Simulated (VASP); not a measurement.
Input of a VASP 6.6.1 run:

The input INCAR:

```
SYSTEM = Ta
ALGO = Normal ; EDIFF = 1E-6
ENCUT = 500 ; GGA_COMPAT = .FALSE.
ISIF = 2 ; ISMEAR = 0
LASPH = .TRUE. ; LCHARG = .FALSE.
LREAL = .FALSE. ; LWAVE = .FALSE.
NBANDS = 12 ; NELM = 120
PREC = Accurate ; SIGMA = 0.05
```

The input KPOINTS:

```
k-points
0
G
  18 18 18
  0 0 0
```

Contents of POSCAR:

```
Ta
1.0
   -1.6157959235      1.6157959235      1.6157959235
    1.6157959235     -1.6157959235      1.6157959235
    1.6157959235      1.6157959235     -1.6157959235
Ta
1
Direct
    0.0000000000      0.0000000000      0.0000000000
```

Potentials or basis: VASP PAW LDA potentials, release 64 (Ta_pv).

Run with:

```console
$ cat potpaw_LDA.64/Ta_pv/POTCAR > POTCAR
$ mpirun -np 1 vasp_std > vasp.out
```

Predict the pressure.

5.6 GPa.

What does it give for the band gap on the k mesh?

Zero (an odd number of electrons rules out a gap without spin polarisation).

Caveat: the cell stands under pressure; spin-orbit coupling is left out, which moves the levels of the heavy elements.

The LDA single point behind this took 13 s of wall time on one MPI rank of Intel Xeon 8481C. The host was shared with other jobs, which can slow a run.
